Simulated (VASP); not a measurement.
# CdTeH2 in VASP: notebook

Runs on CdTeH2. Level: PBE+D3(BJ). Tasks: single point.

Everything below comes from runs of VASP 6.6.1. Logs are shortened: lines on timing, memory, paths and dates and some standing lists are left out, and cuts for length are marked.

### 1 The cell of the first run

The cell holds a slab with vacuum, 4 atoms: a = 4.680 Å, b = 4.680 Å, c = 18.530 Å, α = 90.00°, β = 90.00°, γ = 120.00°.

### 2 Single point, PBE+D3(BJ)

INCAR

```
ALGO = Normal
DIPOL = 0.5 0.5 0.249
EDIFF = 1E-6
ENCUT = 400
GGA = PE
GGA_COMPAT = False
IDIPOL = 3
ISIF = 2
ISMEAR = 0
IVDW = 12
LASPH = True
LCHARG = False
LDIPOL = True
LREAL = False
LWAVE = False
NBANDS = 18
NELM = 120
NELMDL = -8
PREC = Accurate
SIGMA = 0.05
```

KPOINTS

```
k-points
0
Gamma
  6 6 1
```

POSCAR

```
CdTeH2
1.0
    4.6795477151      0.0000000000      0.0000000000
   -2.3397738575      4.0526071995      0.0000000000
    0.0000000000      0.0000000000     18.5299487853
Cd Te H
1 1 2
Direct
    0.3333333333      0.6666666667      0.2444663414
    0.6666666667      0.3333333333      0.2158667596
   -0.0566918995      0.0566918995      0.2687513518
    0.0566918995     -0.0566918995      0.2687513518
```

Potentials or basis: VASP PAW PBE potentials, release 64 (Cd, Te, H).

Started as:

```console
> cat potpaw_PBE.64/Cd/POTCAR potpaw_PBE.64/Te/POTCAR potpaw_PBE.64/H/POTCAR > POTCAR
> mpirun -np 1 vasp_std > vasp.out
```

OUTCAR:

```text
EDIFF = 1E-6
   ENCUT = 400
   GGA = PE
   ISIF = 2
   ISMEAR = 0
   IVDW = 12
   LASPH = True
   LREAL = False
   NELM = 120
   NELMDL = -8
   PREC = Accurate
 IVDW          = 12

 ion  position               nearest neighbor table
   1  0.333  0.667  0.244-   4 2.29   2 2.75   2 2.75   2 2.75
   2  0.667  0.333  0.216-   1 2.75   1 2.75   1 2.75
   3  0.943  0.057  0.269-
   4  0.057  0.943  0.269-   1 2.29

  LATTYP: Found a hexagonal cell.
 ALAT       =     4.6795477151
 C/A-ratio  =     3.9597734468

  Lattice vectors:

 A1 = (   4.6795477151,   0.0000000000,   0.0000000000)
 A2 = (  -2.3397738575,   4.0526071995,   0.0000000000)
 A3 = (   0.0000000000,   0.0000000000,  18.5299487853)

Analysis of symmetry for initial positions (statically):
=====================================================================
 Subroutine PRICEL returns:
 Original cell was already a primitive cell.

 Routine SETGRP: Setting up the symmetry group for a
 hexagonal supercell.

 Subroutine GETGRP returns: Found  2 space group operations
 (whereof  2 operations were pure point group operations)
 out of a pool of 24 trial point group operations.

The static configuration has the point symmetry C_1h.

Analysis of symmetry for dynamics (positions and initial velocities):
=====================================================================
 Subroutine PRICEL returns:
 Original cell was already a primitive cell.

 Routine SETGRP: Setting up the symmetry group for a
 hexagonal supercell.

 Subroutine GETGRP returns: Found  2 space group operations
 (whereof  2 operations were pure point group operations)
 out of a pool of 24 trial point group operations.

The dynamic configuration has the point symmetry C_1h.

 Subroutine INISYM returns: Found  2 space group operations
 (whereof  2 operations are pure point group operations),
 and found     1 'primitive' translations

----------------------------------------------------------------------------------------

                                     Primitive cell

  volume of cell :     351.4088

  direct lattice vectors                    reciprocal lattice vectors
     4.679547715  0.000000000  0.000000000     0.213695866  0.123377366  0.000000000
    -2.339773857  4.052607199  0.000000000     0.000000000  0.246754731  0.000000000
[... 82 lines left out ...]
   NFREE  =      0    steps in history (QN), initial steepest desc. (CG)
   ISIF   =      2    stress and relaxation
   ISYM   =      2    0-nonsym 1-usesym 2-fastsym
   POTIM  = 0.5000    time-step for ionic-motion
   TEBEG  =    0.0;   TEEND  =   0.0 temperature during run
   PSTRESS=    0.0 pullay stress
   NELECT =      20.0000    total number of electrons
   NUPDOWN=      -1.0000    fix difference up-down
   EMIN   =  10.00;   EMAX   =-10.00  energy-range for DOS
   EFERMI =   0.00;   METHOD = LEGACY
   ISMEAR =     0;   SIGMA  =   0.05  broadening in eV -4-tet -1-fermi 0-gaus
   EFERMI_NEDOS =   21; number of points for ismear=-14 and -15
   IALGO  =     38    algorithm
   IMIX   =      4    mixing-type and parameters
     AMIX     =   0.40;   BMIX     =  1.00
     AMIX_MAG =   1.60;   BMIX_MAG =  1.00
  volume/ion in A,a.u.               =      87.85       592.86
  Fermi-wavevector in a.u.,A,eV,Ry     =   0.629720  1.189998  5.395348  0.396547
  Thomas-Fermi vector in A             =   1.692106
   LORBIT       =      0    0 simple, 1 ext, 2 COOP (PROOUT), +10 PAW based schemes
   GGA     = PE    functional components
   LHFCALC =     F    Hartree Fock is set to
   AEXX    =    0.0000 exact exchange contribution
   IVDW    =    12    specifies the selected vdW correction
   LEPSILON=     F    determine dielectric tensor
   LRPA    =     F    only Hartree local field effects (RPA)
 non-spin polarized calculation
 Gauss-broadening in eV      SIGMA  =   0.05
  energy-cutoff  :      400.00
  volume of cell :      351.41
 maximum number of plane-waves:      6399
 NGX is ok and might be reduce to    32
   NGX = 15   NGY = 15   NGZ = 61

 dipolmoment           0.000000      0.000000      0.000001 electrons x Angstroem

 number of electron      20.0000007 magnetization

 dipolmoment           0.000000      0.000000     -0.085885 electrons x Angstroem

 Free energy of the ion-electron system (eV)
  ---------------------------------------------------
  ext. energy  EPLUGINS =         0.00000000
  ---------------------------------------------------
  free energy    TOTEN  =        -9.97759144 eV

  energy without entropy =       -9.97759144  energy(sigma->0) =       -9.97759144

 E-fermi :  -3.6126     XC(G=0):  -2.4199

 val. band max:       -3.8402997661   @ k =   0.1667   0.1667   0.0000
 cond. band min:      -1.9095386669   @ k =   0.0000   0.0000   0.0000
 fundamental gap:      1.9307610992
 Fermi energy:        -3.6126267858

 k-point     1 :       0.0000    0.0000    0.0000
  band No.  band energies     occupation
      1     -14.5992      2.00000
      2     -11.9682      2.00000
      3     -11.9112      2.00000
      4     -11.6301      2.00000
      5     -11.6284      2.00000
      6     -11.4543      2.00000
[... 250 lines left out ...]
      5     -11.6548      2.00000
      6     -11.1577      2.00000
[... 10 lines left out ...]
     17       3.7228      0.00000
     18       4.3140      0.00000

------------------------ aborting loop because EDIFF is reached ----------------------------------------

 vacuum level on the upper side and lower side of the slab       (xc-potential included)        -0.497         0.274

 Edisp (eV)   -0.48436

 E8    (eV) :    -0.2072

  FORCE on cell =-STRESS in cart. coord.  units (eV):
  Direction    XX          YY          ZZ          XY          YZ          ZX
  --------------------------------------------------------------------------------------
  -------------------------------------------------------------------------------------
  Total       1.27432     2.54401     0.18789     1.09959     0.04497    -0.07789
  in kB       5.80998    11.59892     0.85664     5.01336     0.20503    -0.35513
  external pressure =        6.09 kB  Pullay stress =        0.00 kB

 VOLUME and BASIS-vectors are now :
 -----------------------------------------------------------------------------
  energy-cutoff  :      400.00
  volume of cell :      351.41
      direct lattice vectors                 reciprocal lattice vectors
     4.679547715  0.000000000  0.000000000     0.213695866  0.123377366  0.000000000
    -2.339773857  4.052607199  0.000000000     0.000000000  0.246754731  0.000000000
     0.000000000  0.000000000 18.529948785     0.000000000  0.000000000  0.053966690

 POSITION                                       TOTAL-FORCE (eV/Angst)
 -----------------------------------------------------------------------------------
     -0.00000      2.70174      4.52995         0.164196     -0.094798     -0.330886
      2.33977      1.35087      4.00000         0.003825     -0.002208     -0.287957
      4.28161      0.22975      4.97995         2.121961     -1.225115      0.302216
     -1.94184      3.82286      4.97995        -2.289981      1.322121      0.316627
 -----------------------------------------------------------------------------------
    total drift:                                0.000012     -0.000007     -0.000631

  FREE ENERGIE OF THE ION-ELECTRON SYSTEM (eV)
  ---------------------------------------------------
  free  energy   TOTEN  =       -10.4619501486 eV

  energy  without entropy=      -10.4619501486  energy(sigma->0) =      -10.46195015

 vacuum level on the upper side and lower side of the slab         1.084         1.862
```

stdout:

```text
POSCAR found type information on POSCAR CdTeH
 POSCAR found :  3 types and       4 ions
 scaLAPACK will be used
 LDA part: xc-table for (Slater+PW92), standard interpolation
 POSCAR, INCAR and KPOINTS ok, starting setup
 FFT: planning ... GRIDC
 FFT: planning ... GRID_SOFT
 FFT: planning ... GRID
 WAVECAR not read
 entering main loop
```

Run time: 55 s. Hardware: 1 thread of AMD EPYC 9R45 (Zen 5), shared host; peak memory 0.35 GiB.

What came out:

```
Free energy                : -10.4620 eV
Largest force              : 2.663 eV/Å
Band gap on the k mesh     : 1.93 eV, indirect (least direct gap 2.07 eV)
Dispersion energy per atom : -0.121 eV
```

Forces on the atoms (eV/Å):
```
Cd   0.164 -0.095 -0.331
Te   0.004 -0.002 -0.288
H    2.122 -1.225  0.302
H   -2.290  1.322  0.317
```

Levels at points of the mesh, in eV from the valence-band top:
| k point | band 7 | band 8 | band 9 | band 10 | band 11 | band 12 | band 13 | band 14 |
| --- | --- | --- | --- | --- | --- | --- | --- | --- |
| (0.00, 0.00, 0.00) | -4.87 | -0.56 | -0.16 | -0.14 | 1.93 | 3.06 | 3.87 | 4.72 |
| (0.50, 0.00, 0.00) | -5.76 | -2.43 | -1.64 | -0.28 | 2.39 | 5.04 | 6.05 | 6.29 |
| (0.50, 0.50, 0.00) | -5.68 | -2.70 | -1.34 | -0.41 | 2.35 | 5.05 | 6.10 | 6.69 |

Caveat: spin-orbit coupling is left out, which moves the levels of the heavy elements.

### 3 Single point, PBE+D3(BJ)

INCAR

```
ALGO = Normal
DIPOL = 0.5 0.5 0.267
EDIFF = 1E-6
ENCUT = 400
GGA = PE
GGA_COMPAT = F
IDIPOL = 3
ISIF = 2
ISMEAR = 0
IVDW = 12
LASPH = T
LCHARG = F
LDIPOL = T
LREAL = F
LWAVE = F
NBANDS = 18
NELM = 120
NELMDL = -8
PREC = Accurate
SIGMA = 0.05
```

KPOINTS is that of step 2.

Edit POSCAR of step 2 so:

```diff
@@ -10,3 +10,3 @@
     0.6666666667      0.3333333333      0.2158667596
-   -0.0566918995      0.0566918995      0.2687513518
-    0.0566918995     -0.0566918995      0.2687513518
+   -0.0566918995      0.0566918995      0.3032900334
+    0.0566918995     -0.0566918995      0.3032900334
```

Potentials or basis: VASP PAW PBE potentials, release 64 (Cd, Te, H).

Started as:

```console
> cat potpaw_PBE.64/Cd/POTCAR potpaw_PBE.64/Te/POTCAR potpaw_PBE.64/H/POTCAR > POTCAR
> mpirun -np 1 vasp_std > vasp.out
```

Wall time 58 s (1 thread of AMD EPYC 9R45 (Zen 5), shared host); peak memory 0.35 GiB.

Results (log left out):

```yaml
Free_energy: -10.8460 eV
Largest_force: 2.841 eV/Å
Band_gap_on_the_k_mesh: 1.69 eV, direct
Dispersion_energy_per_atom: -0.122 eV
```

Forces on the atoms (eV/Å):
```
Cd   0.058 -0.034 -0.251
Te   0.076 -0.044 -0.246
H    2.315 -1.337  0.232
H   -2.450  1.414  0.264
```

Levels at points of the mesh, in eV from the valence-band top:
```
           k point  band 7  band 8  band 9  band 10  band 11  band 12  band 13  band 14
(0.00, 0.00, 0.00)   -5.03   -0.31    0.00     0.00     1.69     3.81     4.21     5.04
(0.50, 0.00, 0.00)   -5.32   -2.86   -1.29    -0.31     2.34     4.51     5.72     6.45
(0.50, 0.50, 0.00)   -5.22   -3.02   -1.15    -0.46     2.20     4.41     6.11     6.80
```

Caveat: spin-orbit coupling is left out, which moves the levels of the heavy elements.

(Continued in part 2 of 2.)
